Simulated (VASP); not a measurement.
WO2, 3 atoms in the cell. The cell holds a slab with vacuum, 3 atoms: a = 2.675 Å, b = 2.675 Å, c = 32.000 Å, α = 90.00°, β = 90.00°, γ = 120.00°. 

- Program: VASP 6.6.1
- Task: single point
- Functional: PBE
- Dispersion: D3(BJ)
- Potentials or basis: VASP PAW PBE potentials, release 64 (W_sv, O)
- Cutoff: 520 eV
- k mesh: 12 × 12 × 1
- Occupations: gaussian, width 0.02 eV
- Spin: no spin polarisation
- Dipole correction: yes
- Further INCAR settings: ALGO = Normal; EDIFF = 1e-06; NBANDS = 20; NELMDL = -8

Potentials or basis: VASP PAW PBE potentials, release 64 (W_sv, O).

Run with:

```console
$ cat potpaw_PBE.64/W_sv/POTCAR potpaw_PBE.64/O/POTCAR > POTCAR
$ mpirun -np 1 vasp_std > vasp.out
```

Hardware: 1 thread of Intel Xeon 8481C, with other jobs on the host.

Task: How long does it take, and how much memory?

Result: Wall time 2 min on 1 thread of Intel Xeon 8481C, with other jobs on the host, peak memory 0.32 GiB. Counts: scf iterations 23, k points 19.
